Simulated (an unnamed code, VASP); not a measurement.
# One calculation of AlCo3, two programs

```
Al Co
1.0
     3.58638    0.00000    0.00000
     0.00000    3.58638    0.00000
     0.00000    0.00000    3.58638
Al Co
1 3
Direct
  0.00000 0.00000 0.00000
  0.50000 0.50000 0.00000
  0.50000 0.00000 0.50000
  0.00000 0.50000 0.50000
```

Alike in both runs: functional r2SCAN; k mesh 12 × 12 × 12; occupations gaussian, width 0.1 eV; collinear spin.

The unnamed code relaxed the structure, and its values are those at the end. VASP's run is a single point on that final structure, the one shown.

|  | VASP | unnamed code |
| --- | --- | --- |
| version | VASP 6.6.1 | unnamed code |
| potentials or method | VASP PAW PBE potentials, release 64 (Al, Co) | scalar-relativistic, plane waves, PAW |
| plane-wave cutoff (eV) | 520 | 500 |
| valence electrons in the cell | 30 | 54 |

The unnamed code gave:

| Item | Value |
| --- | --- |
| gap on the k mesh at the Fermi level (eV) | none |
| pressure (GPa) | 0.0 |
| net moment per atom (μB) | 1.15 |
| size of the moment on the site where the two differ most (μB) | 0.06 |

Question: What did VASP give for the same quantities?

Answer: gap on the k mesh at the Fermi level (eV): none; pressure (GPa): -0.2; net moment per atom (μB): 1.14; size of the moment on the site where the two differ most (μB): 0.04.

VASP's potentials were made for PBE, not for r2SCAN. Site moments also hang on the region over which each program counts them. A gap of «none» marks a metal or a gap that the smearing closes. VASP's potentials hold 30 valence electrons a cell and the unnamed code's 54, so a difference there can come from the potentials and not from the codes.

Cost of the runs:

- unnamed code: 106 s of wall time on 1 thread of an Intel Xeon 6975P-C (Granite Rapids), started by `dft run input.yaml --threads 1 --pin off --max-ram 2560MiB --backend cpu --events-out ev --progress --plain --runs-dir out`.

Each time is that of a single run on a shared host, so it is rough. The unnamed code's time covers its whole relaxation, of 4 steps. The unnamed code was a development build. These times show the scale of the cost.
